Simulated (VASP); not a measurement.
# Hf in VASP: single point with PBE+D3(BJ)

Aim: the single point of Hf with PBE+D3(BJ).

All numbers are computed with VASP 6.6.1; they aren't measurements. Logs are shortened: lines on timing, memory, paths and dates and some standing lists are left out, and cuts for length are marked.

## Step 1: The cell of the first run

The cell holds a slab with vacuum, 3 atoms: a = 3.091 Å, b = 3.091 Å, c = 21.907 Å, α = 90.00°, β = 90.00°, γ = 120.00°.

## Step 2: Single point, PBE+D3(BJ)

INCAR reads:

```
SYSTEM = Hf
  PREC = Accurate
  ENCUT = 400
  EDIFF = 1E-6
  ISMEAR = 1
  SIGMA = 0.1
  LREAL = .FALSE.
  LASPH = .TRUE.
  NELM = 120
  ALGO = Normal
  ISIF = 2
  LWAVE = .FALSE.
  LCHARG = .TRUE.
  LDIPOL = .TRUE.
  IDIPOL = 3
  DIPOL = 0.5 0.5 0.433
  GGA = PE
  IVDW = 12
  LELF = .TRUE.
  LVHAR = .TRUE.
  LVACPOTAV = .TRUE.
  NBANDS = 22
  GGA_COMPAT = .FALSE.
  NELMDL = -8
```

KPOINTS reads:

```
Automatic mesh
0
G
  12 12 1
  0 0 0
```

POSCAR reads:

```
Hf
1.0
    3.0912746042      0.0000000000      0.0000000000
   -1.5456373021      2.6771223373      0.0000000000
    0.0000000000      0.0000000000     21.9067976071
Hf
3
Direct
    0.6666666667      0.3333333333      0.3195355216
    0.3333333333      0.6666666667      0.4299640413
    0.6666666667      0.3333333333      0.5483535852
```

Potentials or basis: VASP PAW PBE potentials, release 64 (Hf_pv).

The run is started by

```sh
cat potpaw_PBE.64/Hf_pv/POTCAR > POTCAR
mpirun -np 1 vasp_std > vasp.out
```

OUTCAR:

```text
SYSTEM = Hf
   PREC = Accurate
   ENCUT = 400
   EDIFF = 1E-6
   ISMEAR = 1
   LREAL = .FALSE.
   LASPH = .TRUE.
   NELM = 120
   ISIF = 2
   GGA = PE
   IVDW = 12
   NELMDL = -8
 IVDW          = 12

 ion  position               nearest neighbor table
   1  0.667  0.333  0.320-   2 3.01   2 3.01   2 3.01
   2  0.333  0.667  0.430-   1 3.01   1 3.01   1 3.01   3 3.15   3 3.15   3 3.15
   3  0.667  0.333  0.548-   2 3.15   2 3.15   2 3.15

  LATTYP: Found a hexagonal cell.
 ALAT       =     3.0912746042
 C/A-ratio  =     7.0866553160

  Lattice vectors:

 A1 = (   3.0912746042,   0.0000000000,   0.0000000000)
 A2 = (  -1.5456373021,   2.6771223373,   0.0000000000)
 A3 = (   0.0000000000,   0.0000000000,  21.9067976071)

Analysis of symmetry for initial positions (statically):
=====================================================================
 Subroutine PRICEL returns:
 Original cell was already a primitive cell.

 Routine SETGRP: Setting up the symmetry group for a
 hexagonal supercell.

 Subroutine GETGRP returns: Found  6 space group operations
 (whereof  6 operations were pure point group operations)
 out of a pool of 24 trial point group operations.

The static configuration has the point symmetry C_3v.

Analysis of symmetry for dynamics (positions and initial velocities):
=====================================================================
 Subroutine PRICEL returns:
 Original cell was already a primitive cell.

 Routine SETGRP: Setting up the symmetry group for a
 hexagonal supercell.

 Subroutine GETGRP returns: Found  6 space group operations
 (whereof  6 operations were pure point group operations)
 out of a pool of 24 trial point group operations.

The dynamic configuration has the point symmetry C_3v.

 Subroutine INISYM returns: Found  6 space group operations
 (whereof  6 operations are pure point group operations),
 and found     1 'primitive' translations

----------------------------------------------------------------------------------------

                                     Primitive cell

  volume of cell :     181.2945

  direct lattice vectors                    reciprocal lattice vectors
     3.091274604  0.000000000  0.000000000     0.323491158  0.186767707  0.000000000
    -1.545637302  2.677122337  0.000000000     0.000000000  0.373535414  0.000000000
     0.000000000  0.000000000 21.906797607     0.000000000  0.000000000  0.045647932

  length of vectors
     3.091274604  3.091274604 21.906797607     0.373535414  0.373535414  0.045647932

  position of ions in fractional coordinates (direct lattice)
     0.666666667  0.333333333  0.319535522
     0.333333333  0.666666667  0.429964041
     0.666666667  0.333333333  0.548353585

  ion indices of the primitive-cell ions
   primitive index   ion index
                 1           1
                 2           2
                 3           3

----------------------------------------------------------------------------------------

 KPOINTS: Automatic mesh

Automatic generation of k-mesh.
 Grid dimensions read from file:
 generate k-points for:   12   12    1

 Generating k-lattice:

  Cartesian coordinates                     Fractional coordinates (reciprocal lattice)
     0.026957596  0.015563976  0.000000000     0.083333333 -0.000000000  0.000000000
     0.000000000  0.031127951  0.000000000     0.000000000  0.083333333  0.000000000
     0.000000000  0.000000000  0.045647932     0.000000000  0.000000000  1.000000000

  Length of vectors
     0.031127951  0.031127951  0.045647932

  Shift w.r.t. Gamma in fractional coordinates (k-lattice)
     0.000000000  0.000000000  0.000000000

 Subroutine IBZKPT returns following result:
 ===========================================

 Found     19 irreducible k-points:

 Following reciprocal coordinates:
            Coordinates               Weight
  0.000000  0.000000  0.000000      1.000000
  0.083333  0.000000  0.000000      6.000000
  0.166667 -0.000000  0.000000      6.000000
  0.250000  0.000000  0.000000      6.000000
  0.333333  0.000000  0.000000      6.000000
  0.416667  0.000000  0.000000      6.000000
[... 11 lines left out ...]
  0.333333  0.250000  0.000000     12.000000
  0.333333  0.333333  0.000000      2.000000
   k-points           NKPTS =     19   k-points in BZ     NKDIM =     19   number of bands    NBANDS=     22
   number of dos      NEDOS =    301   number of ions     NIONS =      3
   total plane-waves  NPLWV =  57600
   dimension x,y,z NGX =    20 NGY =   20 NGZ =  144
   dimension x,y,z NGXF=    40 NGYF=   40 NGZF=  288
   ions per type =               3
   NGX,Y,Z   is equivalent  to a cutoff of  10.76, 10.76, 10.93 a.u.
   NGXF,Y,Z  is equivalent  to a cutoff of  21.51, 21.51, 21.86 a.u.
 SYSTEM =  Hf
   PREC   = accura    normal or accurate (medium, high low for compatibility)
   ISTART =      0    job   : 0-new  1-cont  2-samecut
   ICHARG =      2    charge: 1-file 2-atom 10-const
   ISPIN  =      1    spin polarized calculation?
   LNONCOLLINEAR =      F non collinear calculations
   LSORBIT =      F    spin-orbit coupling
   LASPH  =      T    aspherical Exc in radial PAW
   ENCUT  =  400.0 eV  29.40 Ry    5.42 a.u.   5.04  5.04 35.72*2*pi/ulx,y,z
   NELM   =    120;   NELMIN=  2; NELMDL= -8     # of ELM steps
   EDIFF  = 0.1E-05   stopping-criterion for ELM
   LREAL  =      F    real-space projection
   EDIFFG = 0.1E-04   stopping-criterion for IOM
   NSW    =      0    number of steps for IOM
   IBRION =     -1    ionic relax: 0-MD 1-quasi-New 2-CG
   NFREE  =      0    steps in history (QN), initial steepest desc. (CG)
   ISIF   =      2    stress and relaxation
   ISYM   =      2    0-nonsym 1-usesym 2-fastsym
   POTIM  = 0.5000    time-step for ionic-motion
   TEBEG  =    0.0;   TEEND  =   0.0 temperature during run
   PSTRESS=    0.0 pullay stress
   NELECT =      30.0000    total number of electrons
   NUPDOWN=      -1.0000    fix difference up-down
   EMIN   =  10.00;   EMAX   =-10.00  energy-range for DOS
   EFERMI =   0.00;   METHOD = LEGACY
   ISMEAR =     1;   SIGMA  =   0.10  broadening in eV -4-tet -1-fermi 0-gaus
   EFERMI_NEDOS =   21; number of points for ismear=-14 and -15
   IALGO  =     38    algorithm
   IMIX   =      4    mixing-type and parameters
     AMIX     =   0.40;   BMIX     =  1.00
     AMIX_MAG =   1.60;   BMIX_MAG =  1.00
  volume/ion in A,a.u.               =      60.43       407.81
  Fermi-wavevector in a.u.,A,eV,Ry     =   0.898781  1.698449 10.990875  0.807807
  Thomas-Fermi vector in A             =   2.021533
   LORBIT       =      0    0 simple, 1 ext, 2 COOP (PROOUT), +10 PAW based schemes
   GGA     = PE    functional components
   LHFCALC =     F    Hartree Fock is set to
   AEXX    =    0.0000 exact exchange contribution
   IVDW    =    12    specifies the selected vdW correction
   LEPSILON=     F    determine dielectric tensor
   LRPA    =     F    only Hartree local field effects (RPA)
 non-spin polarized calculation
 Methfessel and Paxton  Order N= 1 SIGMA  =   0.10
  energy-cutoff  :      400.00
  volume of cell :      181.29
 maximum number of plane-waves:      3333
   NGX = 11   NGY = 11   NGZ = 71

 dipolmoment           0.000000      0.000000      0.002942 electrons x Angstroem

 number of electron      30.0000002 magnetization

 dipolmoment           0.000000      0.000000     -0.007447 electrons x Angstroem

 Free energy of the ion-electron system (eV)
  ---------------------------------------------------
  ext. energy  EPLUGINS =         0.00000000
  ---------------------------------------------------
  free energy    TOTEN  =       -27.81346165 eV

  energy without entropy =      -27.81132545  energy(sigma->0) =      -27.81274958

 E-fermi :  -0.8745     XC(G=0):  -4.9389

 val. band max:       -0.8934422479   @ k =   0.0833   0.0833   0.0000
 cond. band min:      -0.8741162938   @ k =   0.5000   0.0000   0.0000
 fundamental gap:      0.0193259541
 Fermi energy:        -0.8745265917

 k-point     1 :       0.0000    0.0000    0.0000
  band No.  band energies     occupation
      1     -31.7039      2.00000
      2     -31.5253      2.00000
      3     -31.0270      2.00000
      4     -31.0270      2.00000
      5     -30.9648      2.00000
      6     -30.9648      2.00000
[... 14 lines left out ...]
     21       1.0719     -0.00000
     22       1.0719     -0.00000

 k-point     2 :       0.0833    0.0000    0.0000
  band No.  band energies     occupation
      1     -31.6887      2.00000
      2     -31.5208      2.00000
      3     -31.0830      2.00000
      4     -31.0395      2.00000
      5     -31.0273      2.00000
      6     -30.9778      2.00000
[... 14 lines left out ...]
     21       0.9408     -0.00000
     22       1.2678      0.00000

 k-point     3 :       0.1667   -0.0000    0.0000
  band No.  band energies     occupation
      1     -31.6473      2.00000
      2     -31.5109      2.00000
      3     -31.2304      2.00000
      4     -31.1808      2.00000
      5     -31.0733      2.00000
      6     -31.0131      2.00000
[... 14 lines left out ...]
     21       1.3610      0.00000
     22       1.8320      0.00000

 k-point     4 :       0.2500    0.0000    0.0000
  band No.  band energies     occupation
      1     -31.5966      2.00000
      2     -31.5082      2.00000
      3     -31.4178      2.00000
      4     -31.3731      2.00000
      5     -31.1192      2.00000
      6     -31.0607      2.00000
[... 14 lines left out ...]
     21       2.0760      0.00000
     22       2.1055      0.00000

 k-point     5 :       0.3333    0.0000    0.0000
  band No.  band energies     occupation
      1     -31.6408      2.00000
      2     -31.5886      2.00000
      3     -31.5168      2.00000
      4     -31.4791      2.00000
      5     -31.1647      2.00000
      6     -31.1078      2.00000
[... 292 lines left out ...]
 k-point    17 :       0.2500    0.2500    0.0000
  band No.  band energies     occupation
      1     -31.6680      2.00000
      2     -31.6203      2.00000
      3     -31.5221      2.00000
      4     -31.4307      2.00000
      5     -31.3613      2.00000
      6     -31.3263      2.00000
[... 14 lines left out ...]
     21       2.5100      0.00000
     22       2.7922      0.00000

 k-point    18 :       0.3333    0.2500    0.0000
  band No.  band energies     occupation
      1     -31.6719      2.00000
      2     -31.6293      2.00000
      3     -31.5177      2.00000
      4     -31.4447      2.00000
      5     -31.4145      2.00000
      6     -31.3954      2.00000
[... 14 lines left out ...]
     21       2.9846      0.00000
     22       3.2604      0.00000

 k-point    19 :       0.3333    0.3333    0.0000
  band No.  band energies     occupation
      1     -31.5966      2.00000
      2     -31.5700      2.00000
      3     -31.5317      2.00000
      4     -31.5192      2.00000
      5     -31.5063      2.00000
      6     -31.3949      2.00000
[... 14 lines left out ...]
     21       3.0486      0.00000
     22       3.4499      0.00000

------------------------ aborting loop because EDIFF is reached ----------------------------------------

 Edisp (eV)   -0.94040

 E8    (eV) :    -0.5252

  FORCE on cell =-STRESS in cart. coord.  units (eV):
  Direction    XX          YY          ZZ          XY          YZ          ZX
  --------------------------------------------------------------------------------------
  -------------------------------------------------------------------------------------
  Total      -0.03789    -0.03789    -0.46238    -0.00000     0.00000    -0.00000
  in kB      -0.33488    -0.33488    -4.08624    -0.00000     0.00000    -0.00000
  external pressure =       -1.59 kB  Pullay stress =        0.00 kB

 VOLUME and BASIS-vectors are now :
 -----------------------------------------------------------------------------
  energy-cutoff  :      400.00
  volume of cell :      181.29
      direct lattice vectors                 reciprocal lattice vectors
     3.091274604  0.000000000  0.000000000     0.323491158  0.186767707  0.000000000
    -1.545637302  2.677122337  0.000000000     0.000000000  0.373535414  0.000000000
     0.000000000  0.000000000 21.906797607     0.000000000  0.000000000  0.045647932

 POSITION                                       TOTAL-FORCE (eV/Angst)
 -----------------------------------------------------------------------------------
      1.54564      0.89237      7.00000         0.000000     -0.000000     -0.173227
     -0.00000      1.78475      9.41914         0.000000     -0.000000      0.493528
      1.54564      0.89237     12.01267        -0.000000      0.000000     -0.320301
 -----------------------------------------------------------------------------------
    total drift:                                0.000000     -0.000000     -0.001728

  FREE ENERGIE OF THE ION-ELECTRON SYSTEM (eV)
  ---------------------------------------------------
  free  energy   TOTEN  =       -28.7538646198 eV

  energy  without entropy=      -28.7517284237  energy(sigma->0) =      -28.75315255

 vacuum level on the upper side and lower side of the slab         3.362         3.527
```

Run time: 4 min. Hardware: 1 thread of Intel Xeon 8259CL, shared host; peak memory 0.24 GiB.

Results:

```yaml
Free_energy: -28.7539 eV
Largest_force: 0.494 eV/Å
Band_gap_on_the_k_mesh: zero (bands 15 and 16 overlap by 0.88 eV)
Dispersion_energy_per_atom: -0.313 eV
```

Forces in eV/Å, atoms in the order of the input:
```
Hf   0.000  0.000 -0.173
Hf   0.000  0.000  0.494
Hf   0.000  0.000 -0.320
```

Caveat: spin-orbit coupling is left out, which moves the levels of the heavy elements.
